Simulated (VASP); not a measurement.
# Cr (Im-3m) in VASP: single point with LDA

Aim: the single point of Cr with LDA.

All numbers are computed with VASP 6.6.1; they aren't measurements. Logs are shortened: lines on timing, memory, paths and dates and some standing lists are left out, and cuts for length are marked.

### Step 1. The cell of the first run

The structure is cubic, space group Im-3m (No. 229). The conventional cell has a = 2.930 Å, b = 2.930 Å, c = 2.930 Å, α = 90.00°, β = 90.00°, γ = 90.00°. Within 3.3 Å of Cr (site symmetry m-3m) lie 14 Cr at 2.54 to 2.93 Å.

### Step 2. Single point, LDA

Contents of INCAR:

```
PREC     = Accurate       # precision mode
ENCUT    = 500            # plane-wave cutoff, eV
EDIFF    = 1E-6           # SCF threshold, eV
ISMEAR   = -1             # smearing method
SIGMA    = 0.1            # smearing width, eV
LREAL    = F              # projectors in reciprocal space
LASPH    = T              # aspherical terms in the spheres
NELM     = 120            # most SCF steps
ALGO     = Normal         # electronic algorithm
ISIF     = 2              # what is computed and relaxed
LWAVE    = F              # write WAVECAR
LCHARG   = F              # write CHGCAR
GGA      = CA             # functional
NBANDS   = 12             # bands
GGA_COMPAT= F
```

Contents of KPOINTS:

```
regular mesh
0
Gamma
  16 16 16
```

Contents of POSCAR:

```
Cr
1.0
   -1.4651420000      1.4651420000      1.4651420000
    1.4651420000     -1.4651420000      1.4651420000
    1.4651420000      1.4651420000     -1.4651420000
Cr
1
Direct
    0.0000000000      0.0000000000      0.0000000000
```

Potentials or basis: VASP PAW LDA potentials, release 64 (Cr_pv).

On the command line:

```bash
cat potpaw_LDA.64/Cr_pv/POTCAR > POTCAR
mpirun -np 1 vasp_std > vasp.out
```

OUTCAR:

```text
PREC = Accurate
   ENCUT = 500
   EDIFF = 1E-6
   ISMEAR = -1
   LREAL = F
   LASPH = T
   NELM = 120
   ISIF = 2
   GGA = CA

 ion  position               nearest neighbor table
   1  0.000  0.000  0.000-

  LATTYP: Found a body centered cubic cell.
 ALAT       =     2.9302840000

  Lattice vectors:

 A1 = (  -1.4651420000,   1.4651420000,   1.4651420000)
 A2 = (   1.4651420000,  -1.4651420000,   1.4651420000)
 A3 = (   1.4651420000,   1.4651420000,  -1.4651420000)

Analysis of symmetry for initial positions (statically):
=====================================================================
 Subroutine PRICEL returns:
 Original cell was already a primitive cell.

 Routine SETGRP: Setting up the symmetry group for a
 body centered cubic supercell.

 Subroutine GETGRP returns: Found 48 space group operations
 (whereof 48 operations were pure point group operations)
 out of a pool of 48 trial point group operations.

The static configuration has the point symmetry O_h .

Analysis of symmetry for dynamics (positions and initial velocities):
=====================================================================
 Subroutine PRICEL returns:
 Original cell was already a primitive cell.

 Routine SETGRP: Setting up the symmetry group for a
 body centered cubic supercell.

 Subroutine GETGRP returns: Found 48 space group operations
 (whereof 48 operations were pure point group operations)
 out of a pool of 48 trial point group operations.

The dynamic configuration has the point symmetry O_h .

 Subroutine INISYM returns: Found 48 space group operations
 (whereof 48 operations are pure point group operations),
 and found     1 'primitive' translations

----------------------------------------------------------------------------------------

                                     Primitive cell

  volume of cell :      12.5805

  direct lattice vectors                    reciprocal lattice vectors
    -1.465142000  1.465142000  1.465142000     0.000000000  0.341263850  0.341263850
     1.465142000 -1.465142000  1.465142000     0.341263850  0.000000000  0.341263850
     1.465142000  1.465142000 -1.465142000     0.341263850  0.341263850  0.000000000

  length of vectors
     2.537700384  2.537700384  2.537700384     0.482619965  0.482619965  0.482619965

  position of ions in fractional coordinates (direct lattice)
     0.000000000  0.000000000  0.000000000

  ion indices of the primitive-cell ions
   primitive index   ion index
                 1           1

----------------------------------------------------------------------------------------

 KPOINTS: regular mesh

Automatic generation of k-mesh.
 Grid dimensions read from file:
 generate k-points for:   16   16   16

 Generating k-lattice:

  Cartesian coordinates                     Fractional coordinates (reciprocal lattice)
     0.000000000  0.021328991  0.021328991     0.062500000  0.000000000  0.000000000
     0.021328991  0.000000000  0.021328991     0.000000000  0.062500000  0.000000000
     0.021328991  0.021328991  0.000000000     0.000000000  0.000000000  0.062500000

  Length of vectors
     0.030163748  0.030163748  0.030163748

  Shift w.r.t. Gamma in fractional coordinates (k-lattice)
     0.000000000  0.000000000  0.000000000

 Subroutine IBZKPT returns following result:
 ===========================================

 Found    145 irreducible k-points:

 Following reciprocal coordinates:
            Coordinates               Weight
  0.000000  0.000000  0.000000      1.000000
  0.062500  0.000000  0.000000     12.000000
  0.125000  0.000000  0.000000     12.000000
  0.187500  0.000000  0.000000     12.000000
  0.250000  0.000000  0.000000     12.000000
  0.312500  0.000000  0.000000     12.000000
[... 16 lines left out ...]
  0.187500  0.187500  0.000000     24.000000
  0.250000  0.187500  0.000000     48.000000
 [... further k-points ...]
   k-points           NKPTS =    145   k-points in BZ     NKDIM =    145   number of bands    NBANDS=     12
   number of dos      NEDOS =    301   number of ions     NIONS =      1
   total plane-waves  NPLWV =   8000
   dimension x,y,z NGX =    20 NGY =   20 NGZ =   20
   dimension x,y,z NGXF=    40 NGYF=   40 NGZF=   40
   ions per type =               1
   NGX,Y,Z   is equivalent  to a cutoff of  13.10, 13.10, 13.10 a.u.
   NGXF,Y,Z  is equivalent  to a cutoff of  26.20, 26.20, 26.20 a.u.
 SYSTEM =  unknown system
   PREC   = accura    normal or accurate (medium, high low for compatibility)
   ISTART =      0    job   : 0-new  1-cont  2-samecut
   ICHARG =      2    charge: 1-file 2-atom 10-const
   ISPIN  =      1    spin polarized calculation?
   LNONCOLLINEAR =      F non collinear calculations
   LSORBIT =      F    spin-orbit coupling
   LASPH  =      T    aspherical Exc in radial PAW
   ENCUT  =  500.0 eV  36.75 Ry    6.06 a.u.   4.63  4.63  4.63*2*pi/ulx,y,z
   NELM   =    120;   NELMIN=  2; NELMDL= -5     # of ELM steps
   EDIFF  = 0.1E-05   stopping-criterion for ELM
   LREAL  =      F    real-space projection
   EDIFFG = 0.1E-04   stopping-criterion for IOM
   NSW    =      0    number of steps for IOM
   IBRION =     -1    ionic relax: 0-MD 1-quasi-New 2-CG
   NFREE  =      0    steps in history (QN), initial steepest desc. (CG)
   ISIF   =      2    stress and relaxation
   ISYM   =      2    0-nonsym 1-usesym 2-fastsym
   POTIM  = 0.5000    time-step for ionic-motion
   TEBEG  =    0.0;   TEEND  =   0.0 temperature during run
   PSTRESS=    0.0 pullay stress
   NELECT =      12.0000    total number of electrons
   NUPDOWN=      -1.0000    fix difference up-down
   EMIN   =  10.00;   EMAX   =-10.00  energy-range for DOS
   EFERMI =   0.00;   METHOD = LEGACY
   ISMEAR =    -1;   SIGMA  =   0.10  broadening in eV -4-tet -1-fermi 0-gaus
   EFERMI_NEDOS =   21; number of points for ismear=-14 and -15
   IALGO  =     38    algorithm
   IMIX   =      4    mixing-type and parameters
     AMIX     =   0.40;   BMIX     =  1.00
     AMIX_MAG =   1.60;   BMIX_MAG =  1.00
  volume/ion in A,a.u.               =      12.58        84.90
  Fermi-wavevector in a.u.,A,eV,Ry     =   1.611519  3.045330 35.334258  2.596995
  Thomas-Fermi vector in A             =   2.706897
   LORBIT       =      0    0 simple, 1 ext, 2 COOP (PROOUT), +10 PAW based schemes
   GGA     = CA    functional components
   LHFCALC =     F    Hartree Fock is set to
   AEXX    =    0.0000 exact exchange contribution
   IVDW    =     0    specifies the selected vdW correction
   LEPSILON=     F    determine dielectric tensor
   LRPA    =     F    only Hartree local field effects (RPA)
 non-spin polarized calculation
  energy-cutoff  :      500.00
  volume of cell :       12.58
 maximum number of plane-waves:       330
   NGX =  9   NGY =  9   NGZ =  9

 number of electron      12.0000010 magnetization

 Free energy of the ion-electron system (eV)
  ---------------------------------------------------
  ext. energy  EPLUGINS =         0.00000000
  ---------------------------------------------------
  free energy    TOTEN  =       -10.44129159 eV

  energy without entropy =      -10.41495293  energy(sigma->0) =      -10.42812226

 E-fermi :   9.5733     XC(G=0): -13.5081

 val. band max:        9.5659944004   @ k =  -0.2500   0.3125   0.1250
 cond. band min:       9.5816135827   @ k =  -0.1875   0.1875   0.1250
 fundamental gap:      0.0156191823
 Fermi energy:         9.5732966745

 k-point     1 :       0.0000    0.0000    0.0000
  band No.  band energies     occupation
      1     -32.8333      2.00000
      2     -32.8333      2.00000
      3     -32.8333      2.00000
      4       2.1314      2.00000
      5       8.7910      1.99920
      6       8.7910      1.99920
      7       8.7910      1.99920
      8      10.5717      0.00009
      9      10.5717      0.00009
     10      14.9005      0.00000
     11      31.2923      0.00000
     12      31.2923      0.00000

 k-point     2 :       0.0625    0.0000    0.0000
  band No.  band energies     occupation
      1     -32.8618      2.00000
      2     -32.8422      2.00000
      3     -32.8335      2.00000
      4       2.2910      2.00000
      5       8.7326      1.99955
      6       8.7818      1.99927
      7       8.8951      1.99774
      8      10.5080      0.00017
      9      10.5759      0.00009
     10      14.9004      0.00000
     11      30.8349      0.00000
     12      31.2253      0.00000

 k-point     3 :       0.1250    0.0000    0.0000
  band No.  band energies     occupation
      1     -32.9424      2.00000
      2     -32.8675      2.00000
      3     -32.8338      2.00000
      4       2.7542      2.00000
      5       8.5696      1.99991
      6       8.7334      1.99955
      7       9.1987      1.95386
      8      10.3691      0.00070
      9      10.5905      0.00008
     10      14.9003      0.00000
     11      29.5673      0.00000
     12      30.8641      0.00000

 k-point     4 :       0.1875    0.0000    0.0000
  band No.  band energies     occupation
      1     -33.0614      2.00000
      2     -32.9051      2.00000
      3     -32.8344      2.00000
      4       3.4684      2.00000
      5       8.3338      1.99999
      6       8.6156      1.99986
      7       9.6751      0.53092
      8      10.2739      0.00181
      9      10.6200      0.00006
     10      14.9002      0.00000
     11      27.6864      0.00000
     12      30.0185      0.00000

 k-point     5 :       0.2500    0.0000    0.0000
  band No.  band energies     occupation
      1     -33.1999      2.00000
      2     -32.9493      2.00000
      3     -32.8350      2.00000
      4       4.3171      2.00000
      5       8.0670      2.00000
      6       8.5008      1.99996
      7      10.2767      0.00176
      8      10.2934      0.00149
      9      10.6669      0.00004
     10      14.9000      0.00000
     11      25.4469      0.00000
     12      28.8886      0.00000
[... 228 lines left out ...]
      1     -33.4952      2.00000
      2     -33.0866      2.00000
      3     -32.8737      2.00000
      4       5.9282      2.00000
      5       7.5116      2.00000
      6       9.0927      1.98377
      7      10.5039      0.00018
      8      11.1018      0.00000
      9      13.0703      0.00000
     10      14.8978      0.00000
     11      19.3194      0.00000
     12      24.9239      0.00000

 k-point    22 :       0.4375    0.1250    0.0000
  band No.  band energies     occupation
      1     -33.5161      2.00000
      2     -33.0980      2.00000
      3     -32.8741      2.00000
      4       5.9267      2.00000
      5       7.4735      2.00000
      6       9.3101      1.86583
      7      10.5234      0.00015
      8      11.1953      0.00000
      9      13.4561      0.00000
     10      14.8964      0.00000
     11      18.5551      0.00000
     12      24.7487      0.00000

 k-point    23 :       0.1875    0.1875    0.0000
  band No.  band energies     occupation
      1     -33.3219      2.00000
      2     -33.0027      2.00000
      3     -32.8842      2.00000
      4       5.4783      2.00000
      5       7.8250      2.00000
      6       8.0608      2.00000
      7      10.1725      0.00498
      8      10.8731      0.00000
      9      11.5408      0.00000
     10      14.8997      0.00000
     11      24.4133      0.00000
     12      25.1236      0.00000

 k-point    24 :       0.2500    0.1875    0.0000
  band No.  band energies     occupation
      1     -33.3946      2.00000
      2     -33.0621      2.00000
      3     -32.8934      2.00000
      4       6.0804      2.00000
      5       7.6196      2.00000
      6       8.1192      2.00000
      7      10.2879      0.00158
      8      10.9495      0.00000
      9      12.4768      0.00000
     10      14.8994      0.00000
     11      22.3906      0.00000
     12      24.0041      0.00000

 [... further k-points ...]

------------------------ aborting loop because EDIFF is reached ----------------------------------------

  FORCE on cell =-STRESS in cart. coord.  units (eV):
  Direction    XX          YY          ZZ          XY          YZ          ZX
  --------------------------------------------------------------------------------------
  -------------------------------------------------------------------------------------
  Total       -2.5591263     -2.5591263     -2.5591263      0.0000000     -0.0000000      0.0000000
  in kB     -325.9141068   -325.9141068   -325.9141068      0.0000000     -0.0000000      0.0000000
  external PRESSURE =    -325.9141068 kB  Pullay stress =       0.0000000 kB

 VOLUME and BASIS-vectors are now :
 -----------------------------------------------------------------------------
  energy-cutoff  :      500.00
  volume of cell :       12.58
      direct lattice vectors                 reciprocal lattice vectors
    -1.465142000  1.465142000  1.465142000     0.000000000  0.341263850  0.341263850
     1.465142000 -1.465142000  1.465142000     0.341263850  0.000000000  0.341263850
     1.465142000  1.465142000 -1.465142000     0.341263850  0.341263850  0.000000000

 POSITION                                       TOTAL-FORCE (eV/Angst)
 -----------------------------------------------------------------------------------
      0.00000      0.00000      0.00000        -0.000000     -0.000000      0.000000
 -----------------------------------------------------------------------------------
    total drift:                                0.000000     -0.000000      0.000000

  FREE ENERGIE OF THE ION-ELECTRON SYSTEM (eV)
  ---------------------------------------------------
  free  energy   TOTEN  =       -10.4412915924 eV

  energy  without entropy=      -10.4149529276  energy(sigma->0) =      -10.42812226
```

Run time: 6.7 s. Hardware: 1 thread of Intel Xeon 6975P-C (Granite Rapids), shared host; peak memory 0.13 GiB.

What came out:

- Free energy: -10.4413 eV
- Pressure: -32.6 GPa
- Band gap on the k mesh: zero (band 6 reaches 11.79 eV, above the bottom of band 7 at 8.79 eV)

Caveat: the run has no spin polarisation.
